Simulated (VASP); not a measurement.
A run of VASP 6.6.1:

INCAR

```
  ALGO = Normal
  EDIFF = 1E-6
  ENCUT = 560
  GGA = PE
  GGA_COMPAT = F
  ISIF = 2
  ISMEAR = 0
  LASPH = T
  LCHARG = T
  LELF = T
  LREAL = F
  LVHAR = T
  LWAVE = F
  NBANDS = 47
  NELM = 120
  PREC = Accurate
  SIGMA = 0.1
```

The input KPOINTS:

```
k-points
0
Gamma
  4 4 4
```

POSCAR

```
SnRu4
1.0
    6.2092619788      0.0000000000      0.0000000000
    0.0000000000      6.2092619788      0.0000000000
    0.0000000000      0.0000000000      2.6819381443
Sn Ru
1 4
Direct
    0.5000000000      0.5000000000      0.5000000000
    0.1846903667      0.1846903667      0.5000000000
    0.8153096333      0.8153096333      0.5000000000
    0.1846903667      0.8153096333      0.5000000000
    0.8153096333      0.1846903667      0.5000000000
```

Potentials or basis: VASP PAW PBE potentials, release 64 (Sn_d, Ru_sv).

Launch:

```bash
$ cat potpaw_PBE.64/Sn_d/POTCAR potpaw_PBE.64/Ru_sv/POTCAR > POTCAR
$ mpirun -np 1 vasp_std > vasp.out
```

Hardware: 1 thread of Intel(R) Xeon(R) Platinum 8375C CPU @ 2.90GHz (Ice Lake) (shared host).

Problem. How long does it take, and how much memory?

Solution. Run time: 92 s on 1 thread of Intel(R) Xeon(R) Platinum 8375C CPU @ 2.90GHz (Ice Lake), with other jobs on the host, peak memory 0.26 GiB. Counts: scf iterations 13, k points 18.
